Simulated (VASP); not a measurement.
# Si2As (Ibam) in VASP: single point with PBE

Aim: the single point of Si2As with PBE.

All numbers are computed with VASP 6.6.1; they aren't measurements. Logs are shortened: lines on timing, memory, paths and dates and some standing lists are left out, and cuts for length are marked.

### 1 The cell of the first run

The structure is orthorhombic, space group Ibam (No. 72). Conventional cell: a = 3.894 Å, b = 8.992 Å, c = 6.888 Å, α = 90.00°, β = 90.00°, γ = 90.00°. Si (site symmetry m) has 2 Si at 2.36 Å and 2 As at 2.47 Å within 3.1 Å. Within 3.3 Å of As (site symmetry 222) lie 4 Si at 2.47 Å.

The cell was generated, and may not be a known phase.

### 2 Single point, PBE

INCAR reads:

```
SYSTEM = Si2As
PREC = Accurate ; ENCUT = 500
EDIFF = 1E-6 ; ISMEAR = 0
SIGMA = 0.2 ; LREAL = .False.
LASPH = .True. ; NELM = 120
ALGO = Normal ; ISIF = 2
LWAVE = .False. ; LCHARG = .False.
GGA = PE ; NBANDS = 22
GGA_COMPAT = .False.
```

KPOINTS reads:

```
regular mesh
0
Gamma
  4 4 4
  0 0 0
```

POSCAR reads:

```
Si2As
1.0
   -1.9470610053      4.4958980633      3.4438283778
    1.9470610053     -4.4958980633      3.4438283778
    1.9470610053      4.4958980633     -3.4438283778
Si As
4 2
Direct
    0.1760693193      0.2061205643      0.3821898835
    0.8239306807      0.7938794357      0.6178101165
    0.6760693193      0.2938794357      0.9699487550
    0.3239306807      0.7061205643      0.0300512450
    0.7500000000      0.7500000000      0.0000000000
    0.2500000000      0.2500000000      0.0000000000
```

Potentials or basis: VASP PAW PBE potentials, release 64 (Si, As).

The run is started by

```console
$ cat potpaw_PBE.64/Si/POTCAR potpaw_PBE.64/As/POTCAR > POTCAR
$ mpirun -np 1 vasp_std > vasp.out
```

OUTCAR:

```text
SYSTEM = Si2As
   PREC = Accurate
   ENCUT = 500
   EDIFF = 1E-6
   ISMEAR = 0
   LREAL = .False.
   LASPH = .True.
   NELM = 120
   ISIF = 2
   GGA = PE

 ion  position               nearest neighbor table
   1  0.176  0.206  0.382-   4 2.36   4 2.36   6 2.47   5 2.47
   2  0.824  0.794  0.618-   3 2.36   3 2.36   5 2.47   6 2.47
   3  0.676  0.294  0.970-   2 2.36   2 2.36   6 2.47   5 2.47
   4  0.324  0.706  0.030-   1 2.36   1 2.36   6 2.47   5 2.47
   5  0.750  0.750  0.000-   2 2.47   1 2.47   3 2.47   4 2.47
   6  0.250  0.250  0.000-   1 2.47   2 2.47   3 2.47   4 2.47

  LATTYP: Found a body centered orthorhombic cell.
 ALAT       =     3.8941220106
 B/A-ratio  =     1.7687316260
 C/A-ratio  =     2.3090689255

  Lattice vectors:

 A1 = (   1.9470610053,  -4.4958980633,  -3.4438283778)
 A2 = (  -1.9470610053,  -4.4958980633,   3.4438283778)
 A3 = (  -1.9470610053,   4.4958980633,  -3.4438283778)

Analysis of symmetry for initial positions (statically):
=====================================================================
 Subroutine PRICEL returns:
 Original cell was already a primitive cell.

 Routine SETGRP: Setting up the symmetry group for a
 body centered orthorhombic supercell.

 Subroutine GETGRP returns: Found  8 space group operations
 (whereof  4 operations were pure point group operations)
 out of a pool of  8 trial point group operations.

The static configuration has the point symmetry C_2h.
 The point group associated with its full space group is D_2h.

Analysis of symmetry for dynamics (positions and initial velocities):
=====================================================================
 Subroutine PRICEL returns:
 Original cell was already a primitive cell.

 Routine SETGRP: Setting up the symmetry group for a
 body centered orthorhombic supercell.

 Subroutine GETGRP returns: Found  8 space group operations
 (whereof  4 operations were pure point group operations)
 out of a pool of  8 trial point group operations.

The dynamic configuration has the point symmetry C_2h.
 The point group associated with its full space group is D_2h.

 Subroutine INISYM returns: Found  8 space group operations
 (whereof  4 operations are pure point group operations),
 and found     1 'primitive' translations

----------------------------------------------------------------------------------------

                                     Primitive cell

  volume of cell :     120.5862

  direct lattice vectors                    reciprocal lattice vectors
    -1.947061005  4.495898063  3.443828378     0.000000000  0.111212486  0.145187258
     1.947061005 -4.495898063  3.443828378     0.256797295  0.000000000  0.145187258
     1.947061005  4.495898063 -3.443828378     0.256797295  0.111212486  0.000000000

  length of vectors
     5.988664279  5.988664279  5.988664279     0.182886733  0.294998629  0.279844721

  position of ions in fractional coordinates (direct lattice)
     0.176069319  0.206120564  0.382189883
     0.823930681  0.793879436  0.617810117
     0.676069319  0.293879436  0.969948755
     0.323930681  0.706120564  0.030051245
     0.750000000  0.750000000  0.000000000
     0.250000000  0.250000000  0.000000000

  ion indices of the primitive-cell ions
   primitive index   ion index
                 1           1
                 2           2
                 3           3
                 4           4
                 5           5
                 6           6

----------------------------------------------------------------------------------------

 KPOINTS: regular mesh

Automatic generation of k-mesh.
 Grid dimensions read from file:
 generate k-points for:    4    4    4

 Generating k-lattice:

  Cartesian coordinates                     Fractional coordinates (reciprocal lattice)
     0.000000000  0.027803121  0.036296815     0.250000000 -0.000000000  0.000000000
     0.064199324  0.000000000  0.036296815     0.000000000  0.250000000  0.000000000
     0.064199324  0.027803121  0.000000000     0.000000000 -0.000000000  0.250000000

  Length of vectors
     0.045721683  0.073749657  0.069961180

  Shift w.r.t. Gamma in fractional coordinates (k-lattice)
     0.000000000  0.000000000  0.000000000

 Subroutine IBZKPT returns following result:
 ===========================================

 Found     18 irreducible k-points:

 Following reciprocal coordinates:
            Coordinates               Weight
  0.000000  0.000000  0.000000      1.000000
  0.250000  0.000000  0.000000      4.000000
  0.500000  0.000000  0.000000      2.000000
  0.000000  0.250000  0.000000      4.000000
  0.250000  0.250000  0.000000      8.000000
  0.500000  0.250000  0.000000      8.000000
[... 10 lines left out ...]
 -0.250000 -0.250000  0.250000      2.000000
  0.500000  0.500000  0.500000      1.000000
   k-points           NKPTS =     18   k-points in BZ     NKDIM =     18   number of bands    NBANDS=     22
   number of dos      NEDOS =    301   number of ions     NIONS =      6
   total plane-waves  NPLWV = 110592
   dimension x,y,z NGX =    48 NGY =   48 NGZ =   48
   dimension x,y,z NGXF=    96 NGYF=   96 NGZF=   96
   ions per type =               4   2
   NGX,Y,Z   is equivalent  to a cutoff of  13.32, 13.32, 13.32 a.u.
   NGXF,Y,Z  is equivalent  to a cutoff of  26.65, 26.65, 26.65 a.u.
 SYSTEM =  Si2As
   PREC   = accura    normal or accurate (medium, high low for compatibility)
   ISTART =      0    job   : 0-new  1-cont  2-samecut
   ICHARG =      2    charge: 1-file 2-atom 10-const
   ISPIN  =      1    spin polarized calculation?
   LNONCOLLINEAR =      F non collinear calculations
   LSORBIT =      F    spin-orbit coupling
   LASPH  =      T    aspherical Exc in radial PAW
   ENCUT  =  500.0 eV  36.75 Ry    6.06 a.u.  10.92 10.92 10.92*2*pi/ulx,y,z
   NELM   =    120;   NELMIN=  2; NELMDL= -5     # of ELM steps
   EDIFF  = 0.1E-05   stopping-criterion for ELM
   LREAL  =      F    real-space projection
   EDIFFG = 0.1E-04   stopping-criterion for IOM
   NSW    =      0    number of steps for IOM
   IBRION =     -1    ionic relax: 0-MD 1-quasi-New 2-CG
   NFREE  =      0    steps in history (QN), initial steepest desc. (CG)
   ISIF   =      2    stress and relaxation
   ISYM   =      2    0-nonsym 1-usesym 2-fastsym
   POTIM  = 0.5000    time-step for ionic-motion
   TEBEG  =    0.0;   TEEND  =   0.0 temperature during run
   PSTRESS=    0.0 pullay stress
   NELECT =      26.0000    total number of electrons
   NUPDOWN=      -1.0000    fix difference up-down
   EMIN   =  10.00;   EMAX   =-10.00  energy-range for DOS
   EFERMI =   0.00;   METHOD = LEGACY
   ISMEAR =     0;   SIGMA  =   0.20  broadening in eV -4-tet -1-fermi 0-gaus
   EFERMI_NEDOS =   21; number of points for ismear=-14 and -15
   IALGO  =     38    algorithm
   IMIX   =      4    mixing-type and parameters
     AMIX     =   0.40;   BMIX     =  1.00
     AMIX_MAG =   1.60;   BMIX_MAG =  1.00
  volume/ion in A,a.u.               =      20.10       135.63
  Fermi-wavevector in a.u.,A,eV,Ry     =   0.981673  1.855093 13.111684  0.963682
  Thomas-Fermi vector in A             =   2.112697
   LORBIT       =      0    0 simple, 1 ext, 2 COOP (PROOUT), +10 PAW based schemes
   GGA     = PE    functional components
   LHFCALC =     F    Hartree Fock is set to
   AEXX    =    0.0000 exact exchange contribution
   IVDW    =     0    specifies the selected vdW correction
   LEPSILON=     F    determine dielectric tensor
   LRPA    =     F    only Hartree local field effects (RPA)
 non-spin polarized calculation
 Gauss-broadening in eV      SIGMA  =   0.20
  energy-cutoff  :      500.00
  volume of cell :      120.59
 maximum number of plane-waves:      3078
 NGX is ok and might be reduce to    48

 number of electron      26.0000000 magnetization

 Free energy of the ion-electron system (eV)
  ---------------------------------------------------
  ext. energy  EPLUGINS =         0.00000000
  ---------------------------------------------------
  free energy    TOTEN  =       -29.25386536 eV

  energy without entropy =      -29.22865377  energy(sigma->0) =      -29.24125956

 E-fermi :   6.3917     XC(G=0):  -9.7940

 val. band max:        6.0769711130   @ k =   0.2500   0.2500   0.0000
 cond. band min:       6.5190121450   @ k =   0.2500   0.2500   0.0000
 fundamental gap:      0.4420410319
 Fermi energy:         6.3916608767

 k-point     1 :       0.0000    0.0000    0.0000
  band No.  band energies     occupation
      1      -7.6706      2.00000
      2      -4.9428      2.00000
      3      -3.3607      2.00000
      4      -2.0394      2.00000
      5      -1.6634      2.00000
      6      -0.3488      2.00000
[... 14 lines left out ...]
     21      10.7278      0.00000
     22      10.8649      0.00000

 k-point     2 :       0.2500    0.0000    0.0000
  band No.  band energies     occupation
      1      -7.4046      2.00000
      2      -5.5526      2.00000
      3      -3.5934      2.00000
      4      -2.4614      2.00000
      5      -1.1430      2.00000
      6       0.5462      2.00000
[... 14 lines left out ...]
     21      10.5361      0.00000
     22      11.2147      0.00000

 k-point     3 :       0.5000    0.0000    0.0000
  band No.  band energies     occupation
      1      -6.6379      2.00000
      2      -6.6379      2.00000
      3      -3.2686      2.00000
      4      -3.2686      2.00000
      5       0.1136      2.00000
      6       0.1136      2.00000
[... 14 lines left out ...]
     21      11.3335      0.00000
     22      11.3336      0.00000
[... 326 lines left out ...]
 k-point    17 :      -0.2500   -0.2500    0.2500
  band No.  band energies     occupation
      1      -6.9611      2.00000
      2      -6.1145      2.00000
      3      -4.3242      2.00000
      4      -2.2676      2.00000
      5       0.2979      2.00000
      6       0.5305      2.00000
[... 14 lines left out ...]
     21      11.6955      0.00000
     22      11.7838      0.00000

 k-point    18 :       0.5000    0.5000    0.5000
  band No.  band energies     occupation
      1      -6.7717      2.00000
      2      -5.2722      2.00000
      3      -4.9197      2.00000
      4      -4.4527      2.00000
      5       1.4594      2.00000
      6       1.8534      2.00000
[... 14 lines left out ...]
     21      10.3268      0.00000
     22      10.8943      0.00000

------------------------ aborting loop because EDIFF is reached ----------------------------------------

  FORCE on cell =-STRESS in cart. coord.  units (eV):
  Direction    XX          YY          ZZ          XY          YZ          ZX
  --------------------------------------------------------------------------------------
  -------------------------------------------------------------------------------------
  Total        0.0562519      0.2384541      0.2022929     -0.0000000      0.0000000      0.0000000
  in kB        0.7473956      3.1682388      2.6877794     -0.0000000      0.0000000      0.0000000
  external PRESSURE =       2.2011379 kB  Pullay stress =       0.0000000 kB

 VOLUME and BASIS-vectors are now :
 -----------------------------------------------------------------------------
  energy-cutoff  :      500.00
  volume of cell :      120.59
      direct lattice vectors                 reciprocal lattice vectors
    -1.947061005  4.495898063  3.443828378     0.000000000  0.111212486  0.145187258
     1.947061005 -4.495898063  3.443828378     0.256797295  0.000000000  0.145187258
     1.947061005  4.495898063 -3.443828378     0.256797295  0.111212486  0.000000000

 POSITION                                       TOTAL-FORCE (eV/Angst)
 -----------------------------------------------------------------------------------
      0.80266      1.58318      0.00000         0.019441      0.030602     -0.000000
      1.14440      2.91272      3.44383        -0.019441     -0.030602      0.000000
      1.14440      6.07908      0.00000        -0.019441      0.030602      0.000000
      0.80266     -1.58318      3.44383         0.019441     -0.030602      0.000000
      0.00000      0.00000      5.16574         0.000000     -0.000000     -0.000000
      0.00000      0.00000      1.72191         0.000000     -0.000000     -0.000000
 -----------------------------------------------------------------------------------
    total drift:                               -0.000000     -0.000000      0.000000

  FREE ENERGIE OF THE ION-ELECTRON SYSTEM (eV)
  ---------------------------------------------------
  free  energy   TOTEN  =       -29.2538653566 eV

  energy  without entropy=      -29.2286537657  energy(sigma->0) =      -29.24125956
```

Wall time 54 s (1 thread of Intel Xeon (Emerald Rapids), shared host); peak memory 0.32 GiB.

What came out:

```yaml
Free_energy: -29.2539 eV
Pressure: 0.2 GPa
Largest_force: 0.036 eV/Å
Band_gap_on_the_k_mesh: zero (bands 13 and 14 overlap by 1.67 eV)
```

Forces in eV/Å, atoms in the order of the input:
```
Si   0.019  0.031  0.000
Si  -0.019 -0.031  0.000
Si  -0.019  0.031  0.000
Si   0.019 -0.031  0.000
As   0.000  0.000  0.000
As   0.000  0.000  0.000
```

Levels at points of the mesh, in eV from the Fermi level:
```
           k point  band 10  band 11  band 12  band 13  band 14  band 15  band 16  band 17
(0.00, 0.00, 0.00)    -2.45    -2.35    -1.36     0.13     0.66     1.19     1.80     3.32
(0.50, 0.00, 0.00)    -3.08    -2.29    -2.29    -0.54    -0.54     1.43     1.43     2.83
(0.00, 0.50, 0.00)    -3.51    -3.08    -3.08    -0.40    -0.40     0.16     0.16     2.97
(0.50, 0.50, 0.00)    -3.31    -2.69    -2.19    -0.64    -0.52     0.33     2.32     2.68
(0.50, 0.50, 0.50)    -2.14    -1.85    -1.70    -1.36    -0.56    -0.39     1.21     1.62
```

Caveat: the k points lie up to 0.44 Å⁻¹ apart, too coarse for converged energies and pressures of a metal.

The gap in the log of VASP goes by the Fermi energy; the results here count the filled bands.